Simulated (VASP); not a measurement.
# B3As4 (P6/mmm) in VASP: a series of runs

The runs below take B3As4 through single point, with PBE.

Program: VASP 6.6.1. These are calculated values, not measurements. Logs are shortened: lines on timing, memory, paths and dates and some standing lists are left out, and cuts for length are marked.

## Step 1: The cell of the first run

It takes space group P6/mmm (No. 191, hexagonal). The conventional cell has a = 4.538 Å, b = 4.538 Å, c = 7.051 Å, α = 90.00°, β = 90.00°, γ = 120.00°. B (site symmetry -6m2) has 2 As at 2.00 Å and 3 B at 2.62 Å within 2.7 Å. Within 4.0 Å of B (site symmetry 6/mmm) lie 12 As at 3.03 Å. As (site symmetry 3m) has 1 B at 2.00 Å and 3 As at 2.62 Å within 2.7 Å.

The cell was generated, and may not be a known phase.

## Step 2: Single point, PBE

The input, INCAR:

```
SYSTEM = B3As4
  PREC = Accurate
  ENCUT = 500
  EDIFF = 1E-6
  ISMEAR = 0
  SIGMA = 0.2
  LREAL = .FALSE.
  LASPH = .TRUE.
  NELM = 120
  ALGO = Normal
  ISIF = 2
  LWAVE = .FALSE.
  LCHARG = .FALSE.
  GGA = PE
  NBANDS = 24
  GGA_COMPAT = .FALSE.
```

The input, KPOINTS:

```
regular mesh
0
G
  4 4 3
  0 0 0
```

The input, POSCAR:

```
B3As4
1.0
    4.5380994817      0.0000000000      0.0000000000
   -2.2690497408      3.9301094360      0.0000000000
    0.0000000000      0.0000000000      7.0511670504
B As
3 4
Direct
    0.3333333333      0.6666666667      0.0000000000
    0.6666666667      0.3333333333      0.0000000000
    0.0000000000      0.0000000000      0.5000000000
    0.3333333333      0.6666666667      0.2833678516
    0.3333333333      0.6666666667      0.7166321484
    0.6666666667      0.3333333333      0.7166321484
    0.6666666667      0.3333333333      0.2833678516
```

Potentials or basis: VASP PAW PBE potentials, release 64 (B, As).

Launch:

```sh
cat potpaw_PBE.64/B/POTCAR potpaw_PBE.64/As/POTCAR > POTCAR
mpirun -np 1 vasp_std > vasp.out
```

OUTCAR:

```text
SYSTEM = B3As4
   PREC = Accurate
   ENCUT = 500
   EDIFF = 1E-6
   ISMEAR = 0
   LREAL = .FALSE.
   LASPH = .TRUE.
   NELM = 120
   ISIF = 2
   GGA = PE

 ion  position               nearest neighbor table
   1  0.333  0.667  0.000-   4 2.00   5 2.00
   2  0.667  0.333  0.000-   6 2.00   7 2.00
   3  0.000  0.000  0.500-
   4  0.333  0.667  0.283-   1 2.00   7 2.62   7 2.62   7 2.62
   5  0.333  0.667  0.717-   1 2.00   6 2.62   6 2.62   6 2.62
   6  0.667  0.333  0.717-   2 2.00   5 2.62   5 2.62   5 2.62
   7  0.667  0.333  0.283-   2 2.00   4 2.62   4 2.62   4 2.62

  LATTYP: Found a hexagonal cell.
 ALAT       =     4.5380994817
 C/A-ratio  =     1.5537709296

  Lattice vectors:

 A1 = (   4.5380994817,   0.0000000000,   0.0000000000)
 A2 = (  -2.2690497408,   3.9301094360,   0.0000000000)
 A3 = (   0.0000000000,   0.0000000000,   7.0511670504)

Analysis of symmetry for initial positions (statically):
=====================================================================
 Subroutine PRICEL returns:
 Original cell was already a primitive cell.

 Routine SETGRP: Setting up the symmetry group for a
 hexagonal supercell.

 Subroutine GETGRP returns: Found 24 space group operations
 (whereof 24 operations were pure point group operations)
 out of a pool of 24 trial point group operations.

The static configuration has the point symmetry D_6h.

Analysis of symmetry for dynamics (positions and initial velocities):
=====================================================================
 Subroutine PRICEL returns:
 Original cell was already a primitive cell.

 Routine SETGRP: Setting up the symmetry group for a
 hexagonal supercell.

 Subroutine GETGRP returns: Found 24 space group operations
 (whereof 24 operations were pure point group operations)
 out of a pool of 24 trial point group operations.

The dynamic configuration has the point symmetry D_6h.

 Subroutine INISYM returns: Found 24 space group operations
 (whereof 24 operations are pure point group operations),
 and found     1 'primitive' translations

----------------------------------------------------------------------------------------

                                     Primitive cell

  volume of cell :     125.7592

  direct lattice vectors                    reciprocal lattice vectors
     4.538099482  0.000000000  0.000000000     0.220356562  0.127222920  0.000000000
    -2.269049741  3.930109436  0.000000000     0.000000000  0.254445841  0.000000000
     0.000000000  0.000000000  7.051167050     0.000000000  0.000000000  0.141820495

  length of vectors
     4.538099482  4.538099482  7.051167050     0.254445841  0.254445841  0.141820495

  position of ions in fractional coordinates (direct lattice)
     0.333333333  0.666666667  0.000000000
     0.666666667  0.333333333  0.000000000
     0.000000000  0.000000000  0.500000000
     0.333333333  0.666666667  0.283367852
     0.333333333  0.666666667  0.716632148
     0.666666667  0.333333333  0.716632148
     0.666666667  0.333333333  0.283367852

  ion indices of the primitive-cell ions
   primitive index   ion index
                 1           1
                 2           2
                 3           3
                 4           4
                 5           5
                 6           6
                 7           7

----------------------------------------------------------------------------------------

 KPOINTS: regular mesh

Automatic generation of k-mesh.
 Grid dimensions read from file:
 generate k-points for:    4    4    3

 Generating k-lattice:

  Cartesian coordinates                     Fractional coordinates (reciprocal lattice)
     0.055089141  0.031805730  0.000000000     0.250000000  0.000000000  0.000000000
     0.000000000  0.063611460  0.000000000     0.000000000  0.250000000  0.000000000
     0.000000000  0.000000000  0.047273498     0.000000000  0.000000000  0.333333333

  Length of vectors
     0.063611460  0.063611460  0.047273498

  Shift w.r.t. Gamma in fractional coordinates (k-lattice)
     0.000000000  0.000000000  0.000000000

 Subroutine IBZKPT returns following result:
 ===========================================

 Found      8 irreducible k-points:

 Following reciprocal coordinates:
            Coordinates               Weight
  0.000000  0.000000  0.000000      1.000000
  0.250000 -0.000000  0.000000      6.000000
  0.500000 -0.000000  0.000000      3.000000
  0.250000  0.250000  0.000000      6.000000
  0.000000  0.000000  0.333333      2.000000
  0.250000 -0.000000  0.333333     12.000000
  0.500000 -0.000000  0.333333      6.000000
  0.250000  0.250000  0.333333     12.000000
   k-points           NKPTS =      8   k-points in BZ     NKDIM =      8   number of bands    NBANDS=     24
   number of dos      NEDOS =    301   number of ions     NIONS =      7
   total plane-waves  NPLWV =  69984
   dimension x,y,z NGX =    36 NGY =   36 NGZ =   54
   dimension x,y,z NGXF=    72 NGYF=   72 NGZF=  108
   ions per type =               3   4
   NGX,Y,Z   is equivalent  to a cutoff of  13.19, 13.19, 12.73 a.u.
   NGXF,Y,Z  is equivalent  to a cutoff of  26.38, 26.38, 25.46 a.u.
 SYSTEM =  B3As4
   PREC   = accura    normal or accurate (medium, high low for compatibility)
   ISTART =      0    job   : 0-new  1-cont  2-samecut
   ICHARG =      2    charge: 1-file 2-atom 10-const
   ISPIN  =      1    spin polarized calculation?
   LNONCOLLINEAR =      F non collinear calculations
   LSORBIT =      F    spin-orbit coupling
   LASPH  =      T    aspherical Exc in radial PAW
   ENCUT  =  500.0 eV  36.75 Ry    6.06 a.u.   8.27  8.27 12.86*2*pi/ulx,y,z
   NELM   =    120;   NELMIN=  2; NELMDL= -5     # of ELM steps
   EDIFF  = 0.1E-05   stopping-criterion for ELM
   LREAL  =      F    real-space projection
   EDIFFG = 0.1E-04   stopping-criterion for IOM
   NSW    =      0    number of steps for IOM
   IBRION =     -1    ionic relax: 0-MD 1-quasi-New 2-CG
   NFREE  =      0    steps in history (QN), initial steepest desc. (CG)
   ISIF   =      2    stress and relaxation
   ISYM   =      2    0-nonsym 1-usesym 2-fastsym
   POTIM  = 0.5000    time-step for ionic-motion
   TEBEG  =    0.0;   TEEND  =   0.0 temperature during run
   PSTRESS=    0.0 pullay stress
   NELECT =      29.0000    total number of electrons
   NUPDOWN=      -1.0000    fix difference up-down
   EMIN   =  10.00;   EMAX   =-10.00  energy-range for DOS
   EFERMI =   0.00;   METHOD = LEGACY
   ISMEAR =     0;   SIGMA  =   0.20  broadening in eV -4-tet -1-fermi 0-gaus
   EFERMI_NEDOS =   21; number of points for ismear=-14 and -15
   IALGO  =     38    algorithm
   IMIX   =      4    mixing-type and parameters
     AMIX     =   0.40;   BMIX     =  1.00
     AMIX_MAG =   1.60;   BMIX_MAG =  1.00
  volume/ion in A,a.u.               =      17.97       121.24
  Fermi-wavevector in a.u.,A,eV,Ry     =   1.003909  1.897113 13.712400  1.007833
  Thomas-Fermi vector in A             =   2.136491
   LORBIT       =      0    0 simple, 1 ext, 2 COOP (PROOUT), +10 PAW based schemes
   GGA     = PE    functional components
   LHFCALC =     F    Hartree Fock is set to
   AEXX    =    0.0000 exact exchange contribution
   IVDW    =     0    specifies the selected vdW correction
   LEPSILON=     F    determine dielectric tensor
   LRPA    =     F    only Hartree local field effects (RPA)
 non-spin polarized calculation
 Gauss-broadening in eV      SIGMA  =   0.20
  energy-cutoff  :      500.00
  volume of cell :      125.76
 maximum number of plane-waves:      3200
 NGX is ok and might be reduce to    36

 number of electron      29.0000002 magnetization

 Free energy of the ion-electron system (eV)
  ---------------------------------------------------
  ext. energy  EPLUGINS =         0.00000000
  ---------------------------------------------------
  free energy    TOTEN  =       -29.49812784 eV

  energy without entropy =      -29.43885899  energy(sigma->0) =      -29.46849341

 E-fermi :   4.2277     XC(G=0):  -9.7185

 val. band max:        4.0853993112   @ k =   0.2500   0.2500   0.3333
 cond. band min:       4.3288235347   @ k =   0.2500   0.2500   0.0000
 fundamental gap:      0.2434242235
 Fermi energy:         4.2276887897

 k-point     1 :       0.0000    0.0000    0.0000
  band No.  band energies     occupation
      1     -10.3089      2.00000
      2      -9.1403      2.00000
      3      -4.7248      2.00000
      4      -4.7101      2.00000
      5      -3.7949      2.00000
      6      -0.3706      2.00000
[... 16 lines left out ...]
     23       6.0455      0.00000
     24      10.2291      0.00000

 k-point     2 :       0.2500   -0.0000    0.0000
  band No.  band energies     occupation
      1      -9.8561      2.00000
      2      -8.7035      2.00000
      3      -6.0817      2.00000
      4      -5.0555      2.00000
      5      -4.2786      2.00000
      6      -1.0528      2.00000
[... 16 lines left out ...]
     23       7.9098      0.00000
     24       9.1727      0.00000

 k-point     3 :       0.5000   -0.0000    0.0000
  band No.  band energies     occupation
      1      -8.9990      2.00000
      2      -7.8914      2.00000
      3      -7.5771      2.00000
      4      -6.4596      2.00000
      5      -3.2858      2.00000
      6      -2.5818      2.00000
[... 16 lines left out ...]
     23       8.5101      0.00000
     24       8.8718      0.00000

 k-point     4 :       0.2500    0.2500    0.0000
  band No.  band energies     occupation
      1      -9.0392      2.00000
      2      -7.9188      2.00000
      3      -7.4636      2.00000
      4      -6.3893      2.00000
      5      -3.4979      2.00000
      6      -2.7168      2.00000
[... 16 lines left out ...]
     23       9.5970      0.00000
     24       9.8006      0.00000

 k-point     5 :       0.0000    0.0000    0.3333
  band No.  band energies     occupation
      1     -10.0961      2.00000
      2      -9.5127      2.00000
      3      -4.5294      2.00000
      4      -4.0835      2.00000
      5      -3.7959      2.00000
      6      -1.6879      2.00000
[... 16 lines left out ...]
     23       7.6053      0.00000
     24       9.6112      0.00000

 k-point     6 :       0.2500   -0.0000    0.3333
  band No.  band energies     occupation
      1      -9.6430      2.00000
      2      -9.0728      2.00000
      3      -5.8813      2.00000
      4      -5.3857      2.00000
      5      -3.3730      2.00000
      6      -1.4712      2.00000
[... 16 lines left out ...]
     23       7.9335      0.00000
     24       9.8572      0.00000

 k-point     7 :       0.5000   -0.0000    0.3333
  band No.  band energies     occupation
      1      -8.7872      2.00000
      2      -8.2483      2.00000
      3      -7.3659      2.00000
      4      -6.8232      2.00000
      5      -2.3836      2.00000
      6      -2.0921      2.00000
[... 16 lines left out ...]
     23       8.8393      0.00000
     24       9.7741      0.00000

 k-point     8 :       0.2500    0.2500    0.3333
  band No.  band energies     occupation
      1      -8.8268      2.00000
      2      -8.2801      2.00000
      3      -7.2556      2.00000
      4      -6.7366      2.00000
      5      -2.8939      2.00000
      6      -2.2773      2.00000
[... 16 lines left out ...]
     23       9.3040      0.00000
     24       9.8396      0.00000

------------------------ aborting loop because EDIFF is reached ----------------------------------------

  FORCE on cell =-STRESS in cart. coord.  units (eV):
  Direction    XX          YY          ZZ          XY          YZ          ZX
  --------------------------------------------------------------------------------------
  -------------------------------------------------------------------------------------
  Total        0.3582493      0.3582493      0.8915697      0.0000000      0.0000000      0.0000000
  in kB        4.5641117      4.5641117     11.3586375      0.0000000      0.0000000      0.0000000
  external PRESSURE =       6.8289536 kB  Pullay stress =       0.0000000 kB

 VOLUME and BASIS-vectors are now :
 -----------------------------------------------------------------------------
  energy-cutoff  :      500.00
  volume of cell :      125.76
      direct lattice vectors                 reciprocal lattice vectors
     4.538099482  0.000000000  0.000000000     0.220356562  0.127222920  0.000000000
    -2.269049741  3.930109436  0.000000000     0.000000000  0.254445841  0.000000000
     0.000000000  0.000000000  7.051167050     0.000000000  0.000000000  0.141820495

 POSITION                                       TOTAL-FORCE (eV/Angst)
 -----------------------------------------------------------------------------------
     -0.00000      2.62007      0.00000        -0.000000     -0.000000      0.000000
      2.26905      1.31004      0.00000        -0.000000      0.000000      0.000000
      0.00000      0.00000      3.52558        -0.000000      0.000000      0.000000
     -0.00000      2.62007      1.99807         0.000000      0.000000      0.125924
     -0.00000      2.62007      5.05309         0.000000      0.000000     -0.125924
      2.26905      1.31004      5.05309        -0.000000     -0.000000     -0.125924
      2.26905      1.31004      1.99807        -0.000000     -0.000000      0.125924
 -----------------------------------------------------------------------------------
    total drift:                                0.000000      0.000000     -0.000000

  FREE ENERGIE OF THE ION-ELECTRON SYSTEM (eV)
  ---------------------------------------------------
  free  energy   TOTEN  =       -29.4981278424 eV

  energy  without entropy=      -29.4388589871  energy(sigma->0) =      -29.46849341
```

Run time: 57 s. Hardware: 1 thread of Intel Xeon 8481C, shared host; peak memory 0.24 GiB.

Results:

* Free energy: -29.4981 eV
* Pressure: 0.7 GPa
* Largest force: 0.126 eV/Å
* Band gap on the k mesh: zero (an odd number of electrons rules out a gap without spin polarisation)

Forces in eV/Å, atoms in the order of the input:
```
B    0.000  0.000  0.000
B    0.000  0.000  0.000
B    0.000  0.000  0.000
As   0.000  0.000  0.126
As   0.000  0.000 -0.126
As   0.000  0.000 -0.126
As   0.000  0.000  0.126
```

Caveat: the k points lie up to 0.40 Å⁻¹ apart, too coarse for converged energies and pressures of a metal; an odd number of electrons without spin polarisation forces a metal; a magnetic or distorted state may lie lower.

[end of part 1 of 2]

The gap in the log of VASP goes by the Fermi energy; the results here count the filled bands.